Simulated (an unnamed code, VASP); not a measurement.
In3SbAs2: VASP beside the unnamed code

```xyz
12
Lattice="4.1654 0.0000 0.0000 -2.0827 3.6073 0.0000 0.0000 0.0000 20.5460" Properties=species:S:1:pos:R:3 pbc="T T T"
In    2.0827    1.2024    3.4284
In    2.0827    1.2024   10.2770
In    2.0827    1.2024   17.1257
In    0.0000    2.4049    0.0040
In    0.0000    2.4049    6.8527
In    0.0000    2.4049   13.7014
Sb    2.0827    1.2024    5.9920
Sb    0.0000    2.4049   16.2650
As    2.0827    1.2024   12.8406
As    2.0827    1.2024   19.6893
As    0.0000    2.4049    2.5676
As    0.0000    2.4049    9.4163
```

Alike in both runs: task relaxation of cell and atoms; functional PBE; k mesh 6 × 6 × 1; occupations gaussian, width 0.1 eV; no spin polarisation.

|  | VASP | unnamed code |
| --- | --- | --- |
| version | VASP 6.6.1 | unnamed code |
| potentials or method | VASP PAW PBE potentials, release 64 (In_d, Sb, As), cutoff 600 eV | scalar-relativistic, plane waves, PAW |
| valence electrons in the cell | 108 | 168 |

```tsv
	VASP	unnamed code	unnamed code less VASP
gap on the k mesh at the Fermi level, each at its own relaxed structure (eV)	none	none	-
relaxed volume (Å³/atom)	31.90	31.80	-0.101
relaxed cell length with the largest relative difference (Å)	22.067	21.964	-0.1032
```

A gap of «none» marks a metal or a gap that the smearing closes. VASP's potentials hold 108 valence electrons a cell and the unnamed code's 168, so a difference there can come from the potentials and not from the codes.

Spin-orbit coupling is off throughout. Noted on VASP's run: the volume moved by over 15 %.

Run times:

|  | VASP | unnamed code |
| --- | --- | --- |
| wall time | not given | 70 s |
| run on | 1 core | 1 thread |
| processor | Intel Xeon 6975P-C | Intel Xeon 6975P-C (Granite Rapids) |
| launch command | `mpirun -np 1 vasp_std > vasp.out` | `dft run input.yaml --threads 1 --pin off --max-ram 2560MiB --backend cpu --events-out ev --progress --plain --runs-dir out` |

Each time is that of a single run on a shared host, so it is rough. The unnamed code's time covers its whole relaxation, of 5 steps. The unnamed code was a development build.
